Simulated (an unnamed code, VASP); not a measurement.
# SiC: VASP beside the unnamed code

```xyz
2
Lattice="3.0853 0.0000 0.0000 -1.5427 2.6720 0.0000 0.0000 0.0000 23.8000" Properties=species:S:1:pos:R:3 pbc="T T T"
Si    0.0000    1.7813    9.0000
C     1.5427    0.8907    9.0000
```

Alike in both runs: functional PBEsol; k mesh 12 × 12 × 1; occupations gaussian, width 0.02 eV; no spin polarisation.

The unnamed code relaxed the structure, and its values are those at the end. VASP's run is a single point on that final structure, the one shown.

|  | VASP | unnamed code |
| --- | --- | --- |
| version | VASP 6.6.1 | unnamed code |
| potentials or method | VASP PAW PBE potentials, release 64 (Si, C), cutoff 520 eV | scalar-relativistic, plane waves, PAW |
| valence electrons in the cell | 8 | 8 |

```tsv
	VASP	unnamed code	unnamed code less VASP
gap on the k mesh at the Fermi level (eV)	2.52	2.53	+0.009
least direct gap on the mesh (eV)	2.56	2.57	+0.010
```

VASP's potentials were made for PBE, not for PBEsol. With one functional, cell and mesh, what is left measures potentials, basis and numerics. The unnamed code's warnings: slab cell height set.

How long it took:

- unnamed code: 8.8 s of wall time on 4 threads of an Arm Neoverse V1, started by `dft run input.yaml --threads 4 --pin off --max-ram 11264MiB --backend cpu --events-out ev --progress --plain --runs-dir out`.

Each time is that of a single run on a host shared with other jobs, which can slow it. The unnamed code's time covers its whole relaxation, of 7 steps. The unnamed code was a development build.
